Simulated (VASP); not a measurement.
Input of a VASP 6.6.1 run:

The input POSCAR:

```
CsAl2
1.0
    3.8833558856      0.0000000000      0.0000000000
    0.0000000000      3.8833558856      0.0000000000
    0.0000000000      0.0000000000     13.6182078000
Cs Al
2 4
Direct
    0.0000000000      0.0000000000      0.0000000000
    0.5000000000      0.5000000000      0.5000000000
    0.0000000000      0.5000000000      0.2500463373
    0.0000000000      0.5000000000      0.7500463373
    0.5000000000      0.0000000000      0.2499536627
    0.5000000000      0.0000000000      0.7499536627
```

The input INCAR.step1:

```
SYSTEM = CsAl2
PREC     = Accurate       ! precision mode
ENCUT    = 520            ! plane-wave cutoff, eV
ISMEAR   = 0              ! smearing method
SIGMA    = 0.1            ! smearing width, eV
LREAL    = .FALSE.        ! projectors in reciprocal space
LASPH    = .TRUE.         ! aspherical terms in the spheres
NELM     = 60             ! most SCF steps
NBANDS   = 24             ! bands
GGA      = PE             ! functional
ALGO     = Normal         ! electronic algorithm
EDIFF    = 1E-4           ! SCF threshold, eV
LWAVE    = .TRUE.         ! write WAVECAR
LCHARG   = .FALSE.        ! write CHGCAR
```

File INCAR.step2:

```
SYSTEM = CsAl2
PREC     = Accurate       ! precision mode
ENCUT    = 520            ! plane-wave cutoff, eV
EDIFF    = 1E-7           ! SCF threshold, eV
ISMEAR   = 0              ! smearing method
SIGMA    = 0.1            ! smearing width, eV
LREAL    = .FALSE.        ! projectors in reciprocal space
LASPH    = .TRUE.         ! aspherical terms in the spheres
NELM     = 60             ! most SCF steps
ALGO     = Normal         ! electronic algorithm
ISIF     = 2              ! what is computed and relaxed
LWAVE    = .FALSE.        ! write WAVECAR
LCHARG   = .FALSE.        ! write CHGCAR
METAGGA  = R2SCAN         ! meta-GGA
LMIXTAU  = .TRUE.       
NBANDS   = 24             ! bands
ISTART   = 1
```

Contents of KPOINTS:

```
regular mesh
0
G
  4 4 4
  0 0 0
```

Potentials or basis: VASP PAW PBE potentials, release 64 (Cs_sv, Al).

Launch:

```sh
$ cat potpaw_PBE.64/Cs_sv/POTCAR potpaw_PBE.64/Al/POTCAR > POTCAR
$ cp INCAR.step1 INCAR
$ mpirun -np 1 vasp_std > vasp.out
$ cp INCAR.step2 INCAR
$ mpirun -np 1 vasp_std > vasp.out
```

Question: Estimate the pressure.

Answer: -0.1 GPa.

Question: What does it give for the band gap on the k mesh?

Answer: Zero (bands 15 and 16 overlap by 4.20 eV).

Stress tensor (GPa, compression positive):
```
-0.09  0.00  0.00
 0.00 -0.09  0.00
 0.00  0.00 -0.01
```

Caveat: the k points lie up to 0.40 Å⁻¹ apart, too coarse for converged energies and pressures of a metal; the PAW data sets were made with another functional, which shifts forces and pressure a little; spin-orbit coupling is left out, which moves the levels of the heavy elements.

Run time: the r2SCAN single point behind this (6 atoms in its input) took 13 min of wall time on one MPI rank of virtual AMD Turin. The host was shared, so the time is rough.
